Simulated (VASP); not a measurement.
Wanted: the native input for a VASP 6.6.1 run.

```yaml
Task: single point
Functional: PBE
Potentials_or_basis: VASP PAW PBE potentials, release 64 (Ru_pv, As)
Cutoff: 400 eV
k_mesh: 2 × 2 × 3
Occupations: fermi-dirac, width 0.1 eV
Spin: no spin polarisation
Dipole_correction: no
Further_INCAR_settings: ALGO = Normal; EDIFF = 1e-06; NBANDS = 106
```

The structure of As16Ru7 (a cell with a defect) lies in POSCAR:

```
As16Ru7
1.0
   10.8550040000      0.0000000000      0.0000000000
    0.0000000000      6.1829470000      0.0000000000
    0.0000000000      0.0000000000      5.9365640000
Ru As
7 16
Direct
   -0.0091251003     -0.0016985428      0.0019539922
    0.0124489130     -0.0194429938      0.4985087333
    0.2497330264      0.4992132393      0.8530762913
    0.5088133547      0.0021104823      0.0017343366
    0.7498540765      0.5004922410      0.2565236389
    0.4871392954      0.0212351812      0.4981750386
    0.7497696915      0.5005448049      0.7401867478
    0.0685838531      0.3641996284      0.0215436067
    0.4306770407      0.6360507376      0.0227033685
    0.3296882249      0.1483680840      0.2262047541
    0.1699264229      0.8531148658      0.2269620946
    0.1014556052      0.3510329298      0.4964263840
    0.3984918845      0.6504357873      0.4957268211
    0.3325524339      0.1411993342      0.7657414289
    0.1671021033      0.8587893443      0.7658470455
    0.5944545944      0.3612052634     -0.0022454066
    0.9050410299      0.6395387183     -0.0022118855
    0.8354826954      0.1328955270      0.2611345553
    0.6641960703      0.8682293411      0.2611766672
    0.5753225885      0.3877932319      0.4987174399
    0.9242823863      0.6137950075      0.4988031798
    0.8363825568      0.1335172370      0.7352190594
    0.6632826667      0.8676658558      0.7350324194
```

The input as run:

INCAR

```
  PREC = Accurate
  ENCUT = 400
  EDIFF = 1E-6
  ISMEAR = -1
  SIGMA = 0.1
  LREAL = F
  LASPH = T
  NELM = 120
  ALGO = Normal
  ISIF = 2
  LWAVE = F
  LCHARG = T
  GGA = PE
  LELF = T
  LVHAR = T
  NBANDS = 106
  GGA_COMPAT = F
```

KPOINTS

```
regular mesh
0
Gamma
  2 2 3
```

Potentials or basis: VASP PAW PBE potentials, release 64 (Ru_pv, As).

Launch:

```bash
$ cat potpaw_PBE.64/Ru_pv/POTCAR potpaw_PBE.64/As/POTCAR > POTCAR
$ mpirun -np 1 vasp_std > vasp.out
```

Results of the run:

| Item | Value |
| --- | --- |
| Pressure | 4.0 GPa |
| Largest force | 2.323 eV/Å |
| Band gap on the k mesh | 0.01 eV |

Caveat: the k points lie up to 0.51 Å⁻¹ apart; the smearing spreads over this small gap.

It took 9.5 min on 1 thread of Oxide Virtual Turin-like Processor, with other jobs on the host, peak memory 0.38 GiB.
